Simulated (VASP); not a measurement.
Input of a VASP 6.6.1 run:

Contents of INCAR:

```
  ALGO = Normal
  EDIFF = 1E-7
  ENCUT = 520
  GGA = PE
  ISIF = 2
  ISMEAR = 0
  LASPH = True
  LCHARG = False
  LREAL = False
  LWAVE = False
  NBANDS = 18
  NELM = 100
  PREC = Accurate
  SIGMA = 0.1
```

The input KPOINTS:

```
k-points
0
Gamma
  9 9 9
```

Contents of POSCAR:

```
Be
1.0
    2.9995168774      1.7317718766      2.1031720844
   -2.9995168774      1.7317718766      2.1031720844
    0.0000000000     -3.4635437532      2.1031720844
Be
8
Direct
    0.8074739732      0.1925260268      0.5000000000
    0.6956661456      0.3043338544      0.0000000000
    0.2540049110      0.2540049110      0.2540049110
    0.1925260268      0.5000000000      0.8074739732
    0.5000000000      0.8074739732      0.1925260268
    0.7459950890      0.7459950890      0.7459950890
    0.0000000000      0.6956661456      0.3043338544
    0.3043338544      0.0000000000      0.6956661456
```

Potentials or basis: VASP PAW PBE potentials, release 64 (Be).

Command:

```console
$ cat potpaw_PBE.64/Be/POTCAR > POTCAR
$ mpirun -np 1 vasp_std > vasp.out
```

(1) What does it give for the pressure?

(2) Estimate the band gap on the k mesh.

## Answers

(1) 0.2 GPa.

(2) zero (bands 8 and 9 overlap by 2.79 eV).

Run time: the PBE single point behind this (8 atoms in its input) took 37 s on one MPI rank of Intel Xeon 6975P-C (Granite Rapids). The host was shared with other jobs, which can slow a run.
